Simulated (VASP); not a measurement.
# CsHf (P-6m2) in VASP: single point with PBE

Aim: the single point of CsHf with PBE.

All numbers are computed with VASP 6.6.1; they aren't measurements. Logs are shortened: lines on timing, memory, paths and dates and some standing lists are left out, and cuts for length are marked.

**1. The cell of the first run**

Symmetry: P-6m2, No. 187, hexagonal system. The conventional cell has a = 3.371 Å, b = 3.371 Å, c = 6.965 Å, α = 90.00°, β = 90.00°, γ = 120.00°. Cs (site symmetry -6m2) has 6 Cs at 3.37 Å and 6 Hf at 3.99 Å within 4.4 Å. Within 4.4 Å of Hf (site symmetry -6m2) lie 6 Hf at 3.37 Å and 6 Cs at 3.99 Å.

**2. Single point, PBE**

INCAR reads:

```
  PREC = Accurate
  ENCUT = 500
  EDIFF = 1E-6
  ISMEAR = 0
  SIGMA = 0.1
  LREAL = F
  LASPH = T
  NELM = 120
  ALGO = Normal
  ISIF = 2
  LWAVE = F
  LCHARG = T
  GGA = PE
  LELF = T
  LVHAR = T
  NBANDS = 16
  GGA_COMPAT = F
```

KPOINTS reads:

```
regular mesh
0
Gamma
  18 18 8
```

POSCAR reads:

```
CsHf
1.0
    3.3707994294      0.0000000000      0.0000000000
   -1.6853997147      2.9191979369      0.0000000000
    0.0000000000      0.0000000000      6.9647075541
Cs Hf
1 1
Direct
    0.0000000000      0.0000000000      0.0000000000
    0.6666666667      0.3333333333      0.5000000000
```

Potentials or basis: VASP PAW PBE potentials, release 64 (Cs_sv, Hf_pv).

On the command line:

```bash
$ cat potpaw_PBE.64/Cs_sv/POTCAR potpaw_PBE.64/Hf_pv/POTCAR > POTCAR
$ mpirun -np 1 vasp_std > vasp.out
```

OUTCAR:

```text
PREC = Accurate
   ENCUT = 500
   EDIFF = 1E-6
   ISMEAR = 0
   LREAL = F
   LASPH = T
   NELM = 120
   ISIF = 2
   GGA = PE

 ion  position               nearest neighbor table
   1  0.000  0.000  0.000-
   2  0.667  0.333  0.500-

  LATTYP: Found a hexagonal cell.
 ALAT       =     3.3707994294
 C/A-ratio  =     2.0661886594

  Lattice vectors:

 A1 = (   3.3707994294,   0.0000000000,   0.0000000000)
 A2 = (  -1.6853997147,   2.9191979369,   0.0000000000)
 A3 = (   0.0000000000,   0.0000000000,   6.9647075541)

Analysis of symmetry for initial positions (statically):
=====================================================================
 Subroutine PRICEL returns:
 Original cell was already a primitive cell.

 Routine SETGRP: Setting up the symmetry group for a
 hexagonal supercell.

 Subroutine GETGRP returns: Found 12 space group operations
 (whereof 12 operations were pure point group operations)
 out of a pool of 24 trial point group operations.

The static configuration has the point symmetry D_3h.

Analysis of symmetry for dynamics (positions and initial velocities):
=====================================================================
 Subroutine PRICEL returns:
 Original cell was already a primitive cell.

 Routine SETGRP: Setting up the symmetry group for a
 hexagonal supercell.

 Subroutine GETGRP returns: Found 12 space group operations
 (whereof 12 operations were pure point group operations)
 out of a pool of 24 trial point group operations.

The dynamic configuration has the point symmetry D_3h.

 Subroutine INISYM returns: Found 12 space group operations
 (whereof 12 operations are pure point group operations),
 and found     1 'primitive' translations

----------------------------------------------------------------------------------------

                                     Primitive cell

  volume of cell :      68.5329

  direct lattice vectors                    reciprocal lattice vectors
     3.370799429  0.000000000  0.000000000     0.296665530  0.171279924  0.000000000
    -1.685399715  2.919197937  0.000000000     0.000000000  0.342559847  0.000000000
     0.000000000  0.000000000  6.964707554     0.000000000  0.000000000  0.143581047

  length of vectors
     3.370799429  3.370799429  6.964707554     0.342559847  0.342559847  0.143581047

  position of ions in fractional coordinates (direct lattice)
     0.000000000  0.000000000  0.000000000
     0.666666667  0.333333333  0.500000000

  ion indices of the primitive-cell ions
   primitive index   ion index
                 1           1
                 2           2

----------------------------------------------------------------------------------------

 KPOINTS: regular mesh

Automatic generation of k-mesh.
 Grid dimensions read from file:
 generate k-points for:   18   18    8

 Generating k-lattice:

  Cartesian coordinates                     Fractional coordinates (reciprocal lattice)
     0.016481418  0.009515551  0.000000000     0.055555556  0.000000000  0.000000000
     0.000000000  0.019031103  0.000000000     0.000000000  0.055555556  0.000000000
     0.000000000  0.000000000  0.017947631     0.000000000  0.000000000  0.125000000

  Length of vectors
     0.019031103  0.019031103  0.017947631

  Shift w.r.t. Gamma in fractional coordinates (k-lattice)
     0.000000000  0.000000000  0.000000000

 Subroutine IBZKPT returns following result:
 ===========================================

 Found    185 irreducible k-points:

 Following reciprocal coordinates:
            Coordinates               Weight
  0.000000  0.000000  0.000000      1.000000
  0.055556 -0.000000  0.000000      6.000000
  0.111111 -0.000000  0.000000      6.000000
  0.166667 -0.000000  0.000000      6.000000
  0.222222 -0.000000  0.000000      6.000000
  0.277778 -0.000000  0.000000      6.000000
[... 16 lines left out ...]
  0.333333  0.111111  0.000000     12.000000
  0.388889  0.111111  0.000000     12.000000
 [... further k-points ...]
   k-points           NKPTS =    185   k-points in BZ     NKDIM =    185   number of bands    NBANDS=     16
   number of dos      NEDOS =    301   number of ions     NIONS =      2
   total plane-waves  NPLWV =  42336
   dimension x,y,z NGX =    28 NGY =   28 NGZ =   54
   dimension x,y,z NGXF=    56 NGYF=   56 NGZF=  108
   ions per type =               1   1
   NGX,Y,Z   is equivalent  to a cutoff of  13.81, 13.81, 12.89 a.u.
   NGXF,Y,Z  is equivalent  to a cutoff of  27.62, 27.62, 25.78 a.u.
 SYSTEM =  unknown system
   PREC   = accura    normal or accurate (medium, high low for compatibility)
   ISTART =      0    job   : 0-new  1-cont  2-samecut
   ICHARG =      2    charge: 1-file 2-atom 10-const
   ISPIN  =      1    spin polarized calculation?
   LNONCOLLINEAR =      F non collinear calculations
   LSORBIT =      F    spin-orbit coupling
   LASPH  =      T    aspherical Exc in radial PAW
   ENCUT  =  500.0 eV  36.75 Ry    6.06 a.u.   6.15  6.15 12.70*2*pi/ulx,y,z
   NELM   =    120;   NELMIN=  2; NELMDL= -5     # of ELM steps
   EDIFF  = 0.1E-05   stopping-criterion for ELM
   LREAL  =      F    real-space projection
   EDIFFG = 0.1E-04   stopping-criterion for IOM
   NSW    =      0    number of steps for IOM
   IBRION =     -1    ionic relax: 0-MD 1-quasi-New 2-CG
   NFREE  =      0    steps in history (QN), initial steepest desc. (CG)
   ISIF   =      2    stress and relaxation
   ISYM   =      2    0-nonsym 1-usesym 2-fastsym
   POTIM  = 0.5000    time-step for ionic-motion
   TEBEG  =    0.0;   TEEND  =   0.0 temperature during run
   PSTRESS=    0.0 pullay stress
   NELECT =      19.0000    total number of electrons
   NUPDOWN=      -1.0000    fix difference up-down
   EMIN   =  10.00;   EMAX   =-10.00  energy-range for DOS
   EFERMI =   0.00;   METHOD = LEGACY
   ISMEAR =     0;   SIGMA  =   0.10  broadening in eV -4-tet -1-fermi 0-gaus
   EFERMI_NEDOS =   21; number of points for ismear=-14 and -15
   IALGO  =     38    algorithm
   IMIX   =      4    mixing-type and parameters
     AMIX     =   0.40;   BMIX     =  1.00
     AMIX_MAG =   1.60;   BMIX_MAG =  1.00
  volume/ion in A,a.u.               =      34.27       231.24
  Fermi-wavevector in a.u.,A,eV,Ry     =   1.067480  2.017244 15.504011  1.139513
  Thomas-Fermi vector in A             =   2.203097
   LORBIT       =      0    0 simple, 1 ext, 2 COOP (PROOUT), +10 PAW based schemes
   GGA     = PE    functional components
   LHFCALC =     F    Hartree Fock is set to
   AEXX    =    0.0000 exact exchange contribution
   IVDW    =     0    specifies the selected vdW correction
   LEPSILON=     F    determine dielectric tensor
   LRPA    =     F    only Hartree local field effects (RPA)
 non-spin polarized calculation
 Gauss-broadening in eV      SIGMA  =   0.10
  energy-cutoff  :      500.00
  volume of cell :       68.53
 maximum number of plane-waves:      1770
 NGX is ok and might be reduce to    28

 number of electron      19.0000003 magnetization

 Free energy of the ion-electron system (eV)
  ---------------------------------------------------
  ext. energy  EPLUGINS =         0.00000000
  ---------------------------------------------------
  free energy    TOTEN  =        -8.08276700 eV

  energy without entropy =       -8.06327879  energy(sigma->0) =       -8.07302289

 E-fermi :   3.6919     XC(G=0):  -9.5324

 val. band max:        3.6900165107   @ k =   0.2778   0.0556   0.2500
 cond. band min:       3.6927570786   @ k =   0.2778   0.0556   0.3750
 fundamental gap:      0.0027405680
 Fermi energy:         3.6918807782

 k-point     1 :       0.0000    0.0000    0.0000
  band No.  band energies     occupation
      1     -27.6781      2.00000
      2     -27.2968      2.00000
      3     -27.2968      2.00000
      4     -20.4235      2.00000
      5      -7.0585      2.00000
      6      -4.6405      2.00000
[... 8 lines left out ...]
     15       7.0293      0.00000
     16       8.0258      0.00000

 k-point     2 :       0.0556   -0.0000    0.0000
  band No.  band energies     occupation
      1     -27.6768      2.00000
      2     -27.3063      2.00000
      3     -27.2990      2.00000
      4     -20.3984      2.00000
      5      -7.0316      2.00000
      6      -4.8236      2.00000
[... 8 lines left out ...]
     15       7.0477      0.00000
     16       7.7961      0.00000

 k-point     3 :       0.1111   -0.0000    0.0000
  band No.  band energies     occupation
      1     -27.6733      2.00000
      2     -27.3335      2.00000
      3     -27.3055      2.00000
      4     -20.3247      2.00000
      5      -6.9530      2.00000
      6      -5.3144      2.00000
[... 8 lines left out ...]
     15       7.0221      0.00000
     16       7.4162      0.00000

 k-point     4 :       0.1667   -0.0000    0.0000
  band No.  band energies     occupation
      1     -27.6678      2.00000
      2     -27.3750      2.00000
      3     -27.3155      2.00000
      4     -20.2084      2.00000
      5      -6.8281      2.00000
      6      -5.9889      2.00000
[... 8 lines left out ...]
     15       6.8034      0.00000
     16       7.6864      0.00000
[... 324 lines left out ...]
 k-point    22 :       0.2778    0.1111    0.0000
  band No.  band energies     occupation
      1     -27.6456      2.00000
      2     -27.5270      2.00000
      3     -27.3707      2.00000
      4     -19.6789      2.00000
      5      -8.0553      2.00000
      6      -6.2522      2.00000
[... 8 lines left out ...]
     15       7.6745      0.00000
     16       9.4771      0.00000

 k-point    23 :       0.3333    0.1111    0.0000
  band No.  band energies     occupation
      1     -27.6405      2.00000
      2     -27.5615      2.00000
      3     -27.3832      2.00000
      4     -19.5417      2.00000
      5      -8.4939      2.00000
      6      -6.1003      2.00000
[... 8 lines left out ...]
     15       8.1869      0.00000
     16       9.3874      0.00000

 k-point    24 :       0.3889    0.1111    0.0000
  band No.  band energies     occupation
      1     -27.6371      2.00000
      2     -27.5839      2.00000
      3     -27.3913      2.00000
      4     -19.4482      2.00000
      5      -8.7757      2.00000
      6      -6.1335      2.00000
[... 8 lines left out ...]
     15       8.5480      0.00000
     16       9.2511      0.00000

 [... further k-points ...]

------------------------ aborting loop because EDIFF is reached ----------------------------------------

  FORCE on cell =-STRESS in cart. coord.  units (eV):
  Direction    XX          YY          ZZ          XY          YZ          ZX
  --------------------------------------------------------------------------------------
  -------------------------------------------------------------------------------------
  Total        0.0485902      0.0485902      0.0211447      0.0000000      0.0000000      0.0000000
  in kB        1.1359530      1.1359530      0.4943252      0.0000000      0.0000000      0.0000000
  external PRESSURE =       0.9220771 kB  Pullay stress =       0.0000000 kB

 VOLUME and BASIS-vectors are now :
 -----------------------------------------------------------------------------
  energy-cutoff  :      500.00
  volume of cell :       68.53
      direct lattice vectors                 reciprocal lattice vectors
     3.370799429  0.000000000  0.000000000     0.296665530  0.171279924  0.000000000
    -1.685399715  2.919197937  0.000000000     0.000000000  0.342559847  0.000000000
     0.000000000  0.000000000  6.964707554     0.000000000  0.000000000  0.143581047

 POSITION                                       TOTAL-FORCE (eV/Angst)
 -----------------------------------------------------------------------------------
      0.00000      0.00000      0.00000        -0.000000      0.000000      0.000000
      1.68540      0.97307      3.48235         0.000000     -0.000000      0.000000
 -----------------------------------------------------------------------------------
    total drift:                               -0.000000      0.000000      0.000000

  FREE ENERGIE OF THE ION-ELECTRON SYSTEM (eV)
  ---------------------------------------------------
  free  energy   TOTEN  =        -8.0827669955 eV

  energy  without entropy=       -8.0632787871  energy(sigma->0) =       -8.07302289
```

Run time: 3.9 min. Hardware: 1 thread of Intel Xeon 8481C, shared host; peak memory 0.34 GiB.

What came out:

```yaml
Free_energy: -8.0828 eV
Pressure: 0.1 GPa
Band_gap_on_the_k_mesh: zero (an odd number of electrons rules out a gap without spin polarisation)
```

Levels at points of the mesh, in eV from the Fermi level:
| k point | band 6 | band 7 | band 8 | band 9 | band 10 | band 11 | band 12 | band 13 | band 14 | band 15 |
| --- | --- | --- | --- | --- | --- | --- | --- | --- | --- | --- |
| (0.00, 0.00, 0.00) | -8.33 | -8.33 | -4.99 | -0.54 | 1.34 | 1.51 | 1.51 | 1.71 | 3.34 | 3.34 |
| (0.50, 0.00, 0.00) | -9.68 | -9.40 | -1.90 | -0.82 | -0.18 | 0.80 | 0.94 | 1.46 | 2.43 | 5.03 |
| (0.00, 0.00, 0.50) | -8.33 | -8.33 | -4.44 | -0.92 | 0.56 | 1.50 | 1.50 | 1.63 | 3.24 | 3.24 |
| (0.50, 0.00, 0.50) | -9.68 | -9.40 | -2.12 | -0.81 | -0.38 | 0.39 | 1.28 | 2.61 | 3.70 | 3.97 |

Caveat: spin-orbit coupling is left out, which moves the levels of the heavy elements.
